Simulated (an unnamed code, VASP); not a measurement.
## One calculation of Ca, two programs

```
Ca
1.0
     2.02284   -3.44068    0.00000
     2.02284    3.44068    0.00000
     0.00000    0.00000    6.56776
Ca
2
Direct
  0.85767 0.14233 0.25000
  0.14233 0.85767 0.75000
```

Alike in both runs: task single point; functional PBE; k mesh 12 × 12 × 8; occupations gaussian, width 0.1 eV; no spin polarisation.

|  | VASP | unnamed code |
| --- | --- | --- |
| version | VASP 6.6.1 | unnamed code |
| potentials or method | VASP PAW PBE potentials, release 64 (Ca_sv) | scalar-relativistic, plane waves, PAW |
| plane-wave cutoff (eV) | 520 | 420 |
| valence electrons in the cell | 20 | 20 |

|  | VASP | unnamed code | unnamed code less VASP |
| --- | --- | --- | --- |
| gap on the k mesh at the Fermi level (eV) | none | none | - |
| pressure (GPa) | -1.1 | -1.1 | 0.00 |
| traceless stress, the component that is largest in VASP (GPa) | -0.74 | -0.74 | +0.003 |
| rms of the force components (eV/Å) | 0.094 | 0.094 | -0.0002 |

Atom by atom the forces differ by 0.000 eV/Å (rms over components). A gap of «none» marks a metal or a gap that the smearing closes.
